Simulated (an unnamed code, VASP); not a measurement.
**Two plane-wave programs on RbCaZnC6N6**

INCAR

```
  ALGO = Normal
  EDIFF = 1E-6
  ENCUT = 520
  GGA = PE
  ISIF = 2
  ISMEAR = 0
  LASPH = T
  LCHARG = T
  LELF = T
  LREAL = Auto
  LVHAR = T
  LWAVE = F
  NBANDS = 56
  NELM = 60
  PREC = Accurate
  SIGMA = 0.1
```

The input KPOINTS:

```
k-points
0
Gamma
  4 4 4
```

POSCAR

```
RbCaZnC6N6
1.0
    0.0000000000      5.2970000000      5.2970000000
    5.2970000000      0.0000000000      5.2970000000
    5.2970000000      5.2970000000      0.0000000000
Rb Ca Zn C N
1 1 1 6 6
Direct
    0.7500000000      0.7500000000      0.7500000000
    0.5000000000      0.5000000000      0.5000000000
    0.0000000000      0.0000000000      0.0000000000
    0.8190485200      0.1809514800      0.1809514800
    0.1809514800      0.1809514800      0.8190485200
    0.8190485200      0.1809514800      0.8190485200
    0.1809514800      0.8190485200      0.8190485200
    0.8190485200      0.8190485200      0.1809514800
    0.1809514800      0.8190485200      0.1809514800
    0.7086086500      0.2913913500      0.2913913500
    0.2913913500      0.2913913500      0.7086086500
    0.7086086500      0.2913913500      0.7086086500
    0.2913913500      0.7086086500      0.7086086500
    0.7086086500      0.7086086500      0.2913913500
    0.2913913500      0.7086086500      0.2913913500
```

Input for the unnamed code:

```yaml
crystal:
  lattice:
    - [0.0, 5.297, 5.297]
    - [5.297, 0.0, 5.297]
    - [5.297, 5.297, 0.0]
  atoms:
    - { symbol: Rb, position: [0.75, 0.75, 0.75] }
    - { symbol: Ca, position: [0.5, 0.5, 0.5] }
    - { symbol: Zn, position: [0.0, 0.0, 0.0] }
    - { symbol: C, position: [0.81904852, 0.18095148, 0.18095148] }
    - { symbol: C, position: [0.18095148, 0.18095148, 0.81904852] }
    - { symbol: C, position: [0.81904852, 0.18095148, 0.81904852] }
    - { symbol: C, position: [0.18095148, 0.81904852, 0.81904852] }
    - { symbol: C, position: [0.81904852, 0.81904852, 0.18095148] }
    - { symbol: C, position: [0.18095148, 0.81904852, 0.18095148] }
    - { symbol: "N", position: [0.70860865, 0.29139135, 0.29139135] }
    - { symbol: "N", position: [0.29139135, 0.29139135, 0.70860865] }
    - { symbol: "N", position: [0.70860865, 0.29139135, 0.70860865] }
    - { symbol: "N", position: [0.29139135, 0.70860865, 0.70860865] }
    - { symbol: "N", position: [0.70860865, 0.70860865, 0.29139135] }
    - { symbol: "N", position: [0.29139135, 0.70860865, 0.29139135] }
basis:
  ecutwfc: 420
kpoints:
  mp_grid: { grid: [4, 4, 4] }
hamiltonian:
  xc: pbe
scf:
  occupations: { method: gaussian, width: 0.1 }
  lower_state_search: "off"
output:
  forces: true
  stress: true
  eigenvalues: true
```

Alike in both runs: task single point; functional PBE; k mesh 4 × 4 × 4; occupations gaussian, width 0.1 eV; no spin polarisation.

```csv
,VASP,unnamed code
version,VASP 6.6.1,unnamed code
potentials or method,"VASP PAW PBE potentials, release 64 (Rb_sv, Ca_sv, Zn, C, N)","scalar-relativistic, plane waves, PAW"
plane-wave cutoff (eV),520,420
valence electrons in the cell,85,85
```

```tsv
	VASP	unnamed code	unnamed code less VASP
gap on the k mesh at the Fermi level (eV)	none	none	-
pressure (GPa)	11.5	10.9	-0.58
rms of the force components (eV/Å)	1.093	1.271	+0.1786
```

Atom by atom the forces differ by 0.184 eV/Å (rms over components). A gap of «none» marks a metal or a gap that the smearing closes. The functional is the same, so the differences come from potentials, cutoffs and numerics.

Noted on VASP's run: the standard files for N, O and F lose accuracy on very short bonds.

How long it took:

|  | unnamed code | VASP |
| --- | --- | --- |
| wall time | 9.6 s | not given |
| run on | 1 thread | 1 core |
| processor | Intel Xeon Platinum 8488C (Sapphire Rapids) | Intel Xeon 6975P-C (Granite Rapids) |
| launch command | `dft run input.yaml --threads 1 --pin off --max-ram 2560MiB --backend cpu --events-out ev --progress --plain --runs-dir out` | `mpirun -np 1 vasp_std > vasp.out` |

Each run was timed once on a shared host, so it is rough. A run may also have computed things that aren't shown. The unnamed code was a development build. These times show the scale of the cost.
